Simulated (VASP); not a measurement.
# EuFe in VASP: notebook

The runs below take EuFe through single point, with PBEsol.

Program: VASP 6.6.1. These are calculated values, not measurements. Logs are shortened: lines on timing, memory, paths and dates and some standing lists are left out, and cuts for length are marked.

**1. The cell of the first run**

It takes space group Pm-3m (No. 221, cubic). The conventional cell has a = 3.647 Å, b = 3.647 Å, c = 3.647 Å, α = 90.00°, β = 90.00°, γ = 90.00°. Eu (site symmetry m-3m) has 8 Fe at 3.16 Å and 6 Eu at 3.65 Å within 4.2 Å. Within 4.2 Å of Fe (site symmetry m-3m) lie 8 Eu at 3.16 Å and 6 Fe at 3.65 Å.

**2. Single point, PBEsol, collinear spin, ferromagnetic start**

File INCAR:

```
SYSTEM = EuFe
PREC = Accurate
ENCUT = 520
EDIFF = 1E-7
ISMEAR = 0
SIGMA = 0.05
LREAL = .False.
LASPH = .True.
NELM = 150
ALGO = Normal
ISIF = 2
LWAVE = .False.
LCHARG = .False.
ISPIN = 2
MAGMOM = 7 2.5
LORBIT = 11
LMAXMIX = 6
GGA = PS
NBANDS = 24
```

File KPOINTS:

```
regular mesh
0
Gamma
  8 8 8
  0 0 0
```

File POSCAR:

```
EuFe
1.0
    3.6470671380      0.0000000000      0.0000000000
    0.0000000000      3.6470671380      0.0000000000
    0.0000000000      0.0000000000      3.6470671380
Eu Fe
1 1
Direct
    0.0000000000      0.0000000000      0.0000000000
    0.5000000000      0.5000000000      0.5000000000
```

Potentials or basis: VASP PAW PBE potentials, release 64 (Eu, Fe).

Launch:

```sh
cat potpaw_PBE.64/Eu/POTCAR potpaw_PBE.64/Fe/POTCAR > POTCAR
mpirun -np 1 vasp_std > vasp.out
```

OUTCAR:

```text
SYSTEM = EuFe
   PREC = Accurate
   ENCUT = 520
   EDIFF = 1E-7
   ISMEAR = 0
   LREAL = .False.
   LASPH = .True.
   NELM = 150
   ISIF = 2
   ISPIN = 2
   LORBIT = 11
   GGA = PS

 ion  position               nearest neighbor table
   1  0.000  0.000  0.000-   2 3.16   2 3.16   2 3.16   2 3.16   2 3.16   2 3.16   2 3.16   2 3.16

   2  0.500  0.500  0.500-   1 3.16   1 3.16   1 3.16   1 3.16   1 3.16   1 3.16   1 3.16   1 3.16

  LATTYP: Found a simple cubic cell.
 ALAT       =     3.6470671380

  Lattice vectors:

 A1 = (   3.6470671380,   0.0000000000,   0.0000000000)
 A2 = (   0.0000000000,   3.6470671380,   0.0000000000)
 A3 = (   0.0000000000,   0.0000000000,   3.6470671380)

Analysis of symmetry for initial positions (statically):
=====================================================================
 Subroutine PRICEL returns:
 Original cell was already a primitive cell.

 Routine SETGRP: Setting up the symmetry group for a
 simple cubic supercell.

 Subroutine GETGRP returns: Found 48 space group operations
 (whereof 48 operations were pure point group operations)
 out of a pool of 48 trial point group operations.

The static configuration has the point symmetry O_h .

Analysis of symmetry for dynamics (positions and initial velocities):
=====================================================================
 Subroutine PRICEL returns:
 Original cell was already a primitive cell.

 Routine SETGRP: Setting up the symmetry group for a
 simple cubic supercell.

 Subroutine GETGRP returns: Found 48 space group operations
 (whereof 48 operations were pure point group operations)
 out of a pool of 48 trial point group operations.

The dynamic configuration has the point symmetry O_h .

Analysis of structural, dynamic, and magnetic symmetry:
=====================================================================
 Subroutine PRICEL returns:
 Original cell was already a primitive cell.

 Routine SETGRP: Setting up the symmetry group for a
 simple cubic supercell.

 Subroutine GETGRP returns: Found 48 space group operations
 (whereof 48 operations were pure point group operations)
 out of a pool of 48 trial point group operations.

The overall configuration has the point symmetry O_h .

 Subroutine INISYM returns: Found 48 space group operations
 (whereof 48 operations are pure point group operations),
 and found     1 'primitive' translations

----------------------------------------------------------------------------------------

                                     Primitive cell

  volume of cell :      48.5100

  direct lattice vectors                    reciprocal lattice vectors
     3.647067138  0.000000000  0.000000000     0.274192923  0.000000000  0.000000000
     0.000000000  3.647067138  0.000000000     0.000000000  0.274192923  0.000000000
     0.000000000  0.000000000  3.647067138     0.000000000  0.000000000  0.274192923

  length of vectors
     3.647067138  3.647067138  3.647067138     0.274192923  0.274192923  0.274192923

  position of ions in fractional coordinates (direct lattice)
     0.000000000  0.000000000  0.000000000
     0.500000000  0.500000000  0.500000000

  ion indices of the primitive-cell ions
   primitive index   ion index
                 1           1
                 2           2

----------------------------------------------------------------------------------------

 KPOINTS: regular mesh

Automatic generation of k-mesh.
 Grid dimensions read from file:
 generate k-points for:    8    8    8

 Generating k-lattice:

  Cartesian coordinates                     Fractional coordinates (reciprocal lattice)
     0.034274115  0.000000000  0.000000000     0.125000000  0.000000000  0.000000000
     0.000000000  0.034274115  0.000000000     0.000000000  0.125000000  0.000000000
     0.000000000  0.000000000  0.034274115     0.000000000  0.000000000  0.125000000

  Length of vectors
     0.034274115  0.034274115  0.034274115

  Shift w.r.t. Gamma in fractional coordinates (k-lattice)
     0.000000000  0.000000000  0.000000000

 Subroutine IBZKPT returns following result:
 ===========================================

 Found     35 irreducible k-points:

 Following reciprocal coordinates:
            Coordinates               Weight
  0.000000  0.000000  0.000000      1.000000
  0.125000  0.000000  0.000000      6.000000
  0.250000  0.000000  0.000000      6.000000
  0.375000  0.000000  0.000000      6.000000
  0.500000  0.000000  0.000000      3.000000
  0.125000  0.125000  0.000000     12.000000
[... 16 lines left out ...]
  0.375000  0.375000  0.125000     24.000000
  0.500000  0.375000  0.125000     24.000000
 [... further k-points ...]
   k-points           NKPTS =     35   k-points in BZ     NKDIM =     35   number of bands    NBANDS=     24
   number of dos      NEDOS =    301   number of ions     NIONS =      2
   total plane-waves  NPLWV =  21952
   dimension x,y,z NGX =    28 NGY =   28 NGZ =   28
   dimension x,y,z NGXF=    56 NGYF=   56 NGZF=   56
   ions per type =               1   1
   NGX,Y,Z   is equivalent  to a cutoff of  12.76, 12.76, 12.76 a.u.
   NGXF,Y,Z  is equivalent  to a cutoff of  25.53, 25.53, 25.53 a.u.
 SYSTEM =  EuFe
   PREC   = accura    normal or accurate (medium, high low for compatibility)
   ISTART =      0    job   : 0-new  1-cont  2-samecut
   ICHARG =      2    charge: 1-file 2-atom 10-const
   ISPIN  =      2    spin polarized calculation?
   LNONCOLLINEAR =      F non collinear calculations
   LSORBIT =      F    spin-orbit coupling
   LASPH  =      T    aspherical Exc in radial PAW
   ENCUT  =  520.0 eV  38.22 Ry    6.18 a.u.   6.78  6.78  6.78*2*pi/ulx,y,z
   NELM   =    150;   NELMIN=  2; NELMDL= -5     # of ELM steps
   EDIFF  = 0.1E-06   stopping-criterion for ELM
   LREAL  =      F    real-space projection
   EDIFFG = 0.1E-05   stopping-criterion for IOM
   NSW    =      0    number of steps for IOM
   IBRION =     -1    ionic relax: 0-MD 1-quasi-New 2-CG
   NFREE  =      0    steps in history (QN), initial steepest desc. (CG)
   ISIF   =      2    stress and relaxation
   ISYM   =      2    0-nonsym 1-usesym 2-fastsym
   POTIM  = 0.5000    time-step for ionic-motion
   TEBEG  =    0.0;   TEEND  =   0.0 temperature during run
   PSTRESS=    0.0 pullay stress
   NELECT =      25.0000    total number of electrons
   NUPDOWN=      -1.0000    fix difference up-down
   EMIN   =  10.00;   EMAX   =-10.00  energy-range for DOS
   EFERMI =   0.00;   METHOD = LEGACY
   ISMEAR =     0;   SIGMA  =   0.05  broadening in eV -4-tet -1-fermi 0-gaus
   EFERMI_NEDOS =   21; number of points for ismear=-14 and -15
   IALGO  =     38    algorithm
   IMIX   =      4    mixing-type and parameters
     AMIX     =   0.40;   BMIX     =  1.00
     AMIX_MAG =   1.60;   BMIX_MAG =  1.00
  volume/ion in A,a.u.               =      24.26       163.68
  Fermi-wavevector in a.u.,A,eV,Ry     =   1.312536  2.480333 23.439431  1.722750
  Thomas-Fermi vector in A             =   2.442921
   LORBIT       =     11    0 simple, 1 ext, 2 COOP (PROOUT), +10 PAW based schemes
   GGA     = PS    functional components
   LHFCALC =     F    Hartree Fock is set to
   AEXX    =    0.0000 exact exchange contribution
   IVDW    =     0    specifies the selected vdW correction
   LEPSILON=     F    determine dielectric tensor
   LRPA    =     F    only Hartree local field effects (RPA)
 spin polarized calculation
 Gauss-broadening in eV      SIGMA  =   0.05
  energy-cutoff  :      520.00
  volume of cell :       48.51
 maximum number of plane-waves:      1328
 NGX is ok and might be reduce to    28
   NGX = 13   NGY = 13   NGZ = 13

 number of electron      24.9999994 magnetization      10.9383036

 number of electron      24.9999993 magnetization       9.3672099

 Free energy of the ion-electron system (eV)
  ---------------------------------------------------
  ext. energy  EPLUGINS =         0.00000000
  ---------------------------------------------------
  free energy    TOTEN  =       -19.13644617 eV

  energy without entropy =      -19.12801339  energy(sigma->0) =      -19.13222978

 E-fermi :   2.9213     XC(G=0): -10.5605

 val. band max:        2.9184930853   @ k =   0.3750   0.3750   0.3750
 cond. band min:       2.9262457421   @ k =   0.3750   0.3750   0.2500
 fundamental gap:      0.0077526568
 Fermi energy:         2.9212924526

 spin component 1

 k-point     1 :       0.0000    0.0000    0.0000
  band No.  band energies     occupation
      1     -38.1447      1.00000
      2     -16.6553      1.00000
      3     -16.6553      1.00000
      4     -16.6553      1.00000
      5      -2.5814      1.00000
      6      -0.0704      1.00000
[... 16 lines left out ...]
     23       9.3035      0.00000
     24       9.3035      0.00000
[... 598 lines left out ...]
      2     -17.0584      1.00000
      3     -16.9855      1.00000
      4     -16.6415      1.00000
      5      -0.2555      1.00000
      6       0.0371      1.00000
[... 16 lines left out ...]
     23      10.0760      0.00000
     24      10.2976      0.00000

 [... further k-points ...]

 spin component 2

 k-point     1 :       0.0000    0.0000    0.0000
  band No.  band energies     occupation
      1     -35.2079      1.00000
      2     -14.5296      1.00000
      3     -14.5296      1.00000
      4     -14.5296      1.00000
      5      -2.1144      1.00000
      6       1.5912      1.00000
[... 16 lines left out ...]
     23      10.3831      0.00000
     24      10.3831      0.00000
[... 598 lines left out ...]
      2     -15.0425      1.00000
      3     -14.9495      1.00000
      4     -14.5105      1.00000
      5       0.6896      1.00000
      6       1.8851      1.00000
[... 16 lines left out ...]
     23      11.1972      0.00000
     24      11.5064      0.00000

 [... further k-points ...]
[... 5 lines left out ...]
  --------------------------------------------------------------------------------------
  -------------------------------------------------------------------------------------
  Total       -1.8144667     -1.8144667     -1.8144667      0.0000000      0.0000000     -0.0000000
  in kB      -59.9277966    -59.9277966    -59.9277966      0.0000000      0.0000000     -0.0000000
  external PRESSURE =     -59.9277966 kB  Pullay stress =       0.0000000 kB

 VOLUME and BASIS-vectors are now :
 -----------------------------------------------------------------------------
  energy-cutoff  :      520.00
  volume of cell :       48.51
      direct lattice vectors                 reciprocal lattice vectors
     3.647067138  0.000000000  0.000000000     0.274192923  0.000000000  0.000000000
     0.000000000  3.647067138  0.000000000     0.000000000  0.274192923  0.000000000
     0.000000000  0.000000000  3.647067138     0.000000000  0.000000000  0.274192923

 POSITION                                       TOTAL-FORCE (eV/Angst)
 -----------------------------------------------------------------------------------
      0.00000      0.00000      0.00000         0.000000      0.000000      0.000000
      1.82353      1.82353      1.82353         0.000000      0.000000      0.000000
 -----------------------------------------------------------------------------------
    total drift:                                0.000000      0.000000      0.000000

  FREE ENERGIE OF THE ION-ELECTRON SYSTEM (eV)
  ---------------------------------------------------
  free  energy   TOTEN  =       -19.1364461695 eV

  energy  without entropy=      -19.1280133852  energy(sigma->0) =      -19.13222978

 total charge

# of ion       s       p       d       f       tot
--------------------------------------------------
    1        2.070   5.676   0.432   6.525  14.703
    2        0.473   0.200   6.118   0.000   6.791
--------------------------------------------------
tot          2.543   5.876   6.550   6.525  21.493

 magnetization (x)

# of ion       s       p       d       f       tot
--------------------------------------------------
    1       -0.012  -0.084  -0.016   6.492   6.380
    2        0.041   0.016   2.696   0.000   2.753
--------------------------------------------------
tot          0.028  -0.068   2.680   6.492   9.133
```

It took 4.2 min on 1 thread of Oxide Virtual Turin-like, shared host; peak memory 0.19 GiB.

What came out:

- Free energy: -19.1364 eV
- Pressure: -6.0 GPa
- Net moment: 9.37 μB per cell
- Site moments: Eu +6.38; Fe +2.75 μB
- Valence electrons inside the program's atomic spheres: Eu 14.70; Fe 6.79

Caveat: the PAW data sets were made with another functional, which shifts forces and pressure a little; spin-orbit coupling is left out, which moves the levels of the heavy elements; without U or exact exchange the f levels are misplaced, which can close gaps and shift moments and volumes.

**3. Single point, PBEsol, collinear spin, ferrimagnetic start (atom 2 (Fe) moved 0.05 Å along y)**

File INCAR:

```
SYSTEM = EuFe
PREC = Accurate
ENCUT = 520
EDIFF = 1E-6
ISMEAR = 0
SIGMA = 0.05
LREAL = .False.
LASPH = .True.
NELM = 150
ALGO = Normal
ISIF = 2
LWAVE = .False.
LCHARG = .True.
ISPIN = 2
MAGMOM = 7.34 -2.66
LORBIT = 11
LMAXMIX = 6
GGA = PS
LELF = .True.
LVHAR = .True.
NBANDS = 24
```

File KPOINTS:

```
Automatic mesh
0
Gamma
  8 8 8
  0 0 0
```

File POSCAR:

```
EuFe
1.0
    3.3974306853      0.0000000000      0.0000000000
    0.0000000000      3.3974306853      0.0000000000
    0.0000000000      0.0000000000      3.3974306853
Eu Fe
1 1
Direct
    0.0000000000      0.0000000000      0.0000000000
    0.5000000000      0.5147170037      0.5000000000
```

Potentials or basis: VASP PAW PBE potentials, release 64 (Eu, Fe).

Launch:

```sh
cat potpaw_PBE.64/Eu/POTCAR potpaw_PBE.64/Fe/POTCAR > POTCAR
mpirun -np 1 vasp_std > vasp.out
```

It took 6 min on 1 thread of Oxide Virtual Turin-like, shared host; peak memory 0.24 GiB.

It converged, with:

| Property | Result |
| --- | --- |
| Free energy | -19.8545 eV |
| Pressure | 0.0 GPa |
| Largest force | 0.158 eV/Å |
| Net moment | 4.74 μB per cell |
| Site moments | Eu +6.57; Fe -2.39 μB |
| Valence electrons inside the program's atomic spheres | Eu 14.83; Fe 7.00 |

Forces on the atoms (eV/Å):
```
Eu   0.000  0.158  0.000
Fe   0.000 -0.158  0.000
```

Levels at points of the mesh, in eV from the Fermi level:
Spin up:
```csv
k point,band 11,band 12,band 13,band 14,band 15,band 16,band 17,band 18,band 19,band 20
"(0.00, 0.00, 0.00)",-0.66,-0.66,-0.66,-0.59,0.11,0.12,0.12,2.45,2.47,6.78
"(0.50, 0.00, 0.00)",-0.79,-0.52,-0.52,0.14,0.33,0.44,0.64,0.69,1.38,2.50
"(0.00, 0.50, 0.00)",-0.78,-0.52,-0.52,0.12,0.44,0.44,0.56,0.70,1.37,2.50
"(0.50, 0.50, 0.00)",-0.70,-0.66,-0.65,-0.51,-0.49,0.94,1.10,2.29,2.32,2.98
"(0.50, 0.00, 0.50)",-0.70,-0.65,-0.65,-0.51,-0.49,0.94,1.09,2.31,2.31,2.95
"(0.50, 0.50, 0.50)",-0.68,-0.54,-0.54,-0.54,-0.18,-0.18,-0.18,0.97,0.97,4.56
```
Spin down:
```
           k point  band 8  band 9  band 10  band 11  band 12  band 13
(0.00, 0.00, 0.00)   -1.87   -1.87    -1.87     2.27     2.28     3.82
(0.50, 0.00, 0.00)   -1.91   -1.85    -1.79    -0.32     1.83     3.35
(0.00, 0.50, 0.00)   -1.91   -1.86    -1.79    -0.32     1.82     3.35
(0.50, 0.50, 0.00)   -2.34   -1.57    -0.79     2.26     2.27     3.01
(0.50, 0.00, 0.50)   -2.34   -1.57    -0.79     2.27     2.27     3.00
(0.50, 0.50, 0.50)   -1.55   -1.55    -0.93    -0.92    -0.92     2.10
```

Caveat: the cell differs from its parent crystal (atom 2 (Fe) moved 0.05 Å along y); the PAW data sets were made with another functional, which shifts forces and pressure a little; spin-orbit coupling is left out, which moves the levels of the heavy elements; without U or exact exchange the f levels are misplaced, which can close gaps and shift moments and volumes.

**4. Single point, PBEsol, collinear spin, ferrimagnetic start**

This run uses another cell than the first one, of 19.61 Å³/atom, 0.808 times its volume.

File INCAR:

```
SYSTEM = EuFe
ALGO = Fast
EDIFF = 1E-6
ENCUT = 520
GGA = PS
ISIF = 2
ISMEAR = 0
ISPIN = 2
LASPH = .True.
LCHARG = .False.
LMAXMIX = 6
LORBIT = 11
LREAL = .False.
LWAVE = .False.
MAGMOM = 7.34 -2.66
NBANDS = 24
NELM = 150
PREC = Accurate
SIGMA = 0.05
```

File KPOINTS:

```
k-points
0
Gamma
  8 8 8
  0 0 0
```

File POSCAR:

```
EuFe
1.0
    3.3974306853     -0.0339743069      0.0000000000
   -0.0339743069      3.3974306853      0.0000000000
    0.0000000000      0.0000000000      3.3974306853
Eu Fe
1 1
Direct
    0.0000000000      0.0000000000      0.0000000000
    0.5000000000      0.5000000000      0.5000000000
```

Launch:

```sh
cat potpaw_PBE.64/Eu/POTCAR potpaw_PBE.64/Fe/POTCAR > POTCAR
mpirun -np 1 vasp_std > vasp.out
```

Wall time 18 min (1 thread of Oxide Virtual Turin-like, shared host); peak memory 0.29 GiB.

Results (log left out):

| Property | Result |
| --- | --- |
| Free energy | -19.8576 eV |
| Pressure | 0.1 GPa |
| Net moment | 4.74 μB per cell |
| Site moments | Eu +6.57; Fe -2.39 μB |
| Valence electrons inside the program's atomic spheres | Eu 14.83; Fe 7.00 |

Stress tensor (GPa, compression positive):
```
0.06 0.35 0.00
0.35 0.06 0.00
0.00 0.00 0.11
```

Levels at points of the mesh, in eV from the Fermi level:
Spin up:
```tsv
k point	band 13	band 14	band 15	band 16	band 17	band 18
(0.00, 0.00, 0.00)	-0.65	-0.58	0.07	0.11	0.16	2.47
(0.50, 0.00, 0.00)	-0.51	0.15	0.44	0.44	0.66	0.70
(0.50, 0.50, 0.00)	-0.64	-0.51	-0.49	0.94	1.10	2.19
(0.00, 0.00, 0.50)	-0.51	0.15	0.44	0.45	0.53	0.72
(0.50, 0.00, 0.50)	-0.65	-0.51	-0.49	0.95	1.10	2.32
(0.50, 0.50, 0.50)	-0.54	-0.53	-0.21	-0.18	-0.16	0.98
```
Spin down:
```csv
k point,band 6,band 7,band 8,band 9,band 10,band 11,band 12,band 13,band 14,band 15
"(0.00, 0.00, 0.00)",-3.21,-3.21,-1.89,-1.87,-1.85,2.29,2.29,3.79,3.82,3.82
"(0.50, 0.00, 0.00)",-2.39,-1.90,-1.90,-1.86,-1.78,-0.32,1.81,3.35,3.36,3.78
"(0.50, 0.50, 0.00)",-2.87,-2.34,-2.32,-1.57,-0.78,2.19,2.36,3.01,3.75,3.87
"(0.00, 0.00, 0.50)",-2.39,-1.92,-1.88,-1.86,-1.78,-0.32,1.82,3.28,3.42,3.78
"(0.50, 0.00, 0.50)",-2.87,-2.34,-2.33,-1.57,-0.78,2.27,2.28,3.00,3.75,3.88
"(0.50, 0.50, 0.50)",-1.99,-1.97,-1.55,-1.55,-0.98,-0.92,-0.86,2.10,3.93,3.94
```

Caveat: the PAW data sets were made with another functional, which shifts forces and pressure a little; spin-orbit coupling is left out, which moves the levels of the heavy elements; without U or exact exchange the f levels are misplaced, which can close gaps and shift moments and volumes.

**5. Summary**

```tsv
spin	cell	gap on the mesh (eV)	pressure (GPa)	moment (μB)
collinear, ferromagnetic start	a = 3.647 Å, 2 atoms	none	-6.0	9.37
collinear, ferrimagnetic start	a = 3.397 Å, 2 atoms	none	0.0	4.74
collinear, ferrimagnetic start	a = 3.398 Å, angles 90.0, 90.0, 91.1°, 2 atoms	none	0.1	4.74
```

Alike in all rows: task single point; level PBEsol; potentials or basis VASP PAW PBE potentials, release 64 (Eu, Fe); k mesh 8 × 8 × 8; cutoff (eV) 520; smearing gaussian 0.05 eV.

Caveats: the PAW data sets were made with another functional, which shifts forces and pressure a little; spin-orbit coupling is left out, which moves the levels of the heavy elements; without U or exact exchange the f levels are misplaced, which can close gaps and shift moments and volumes.

Total energies depend on the potentials used, so only differences within one code and one set of settings carry meaning.
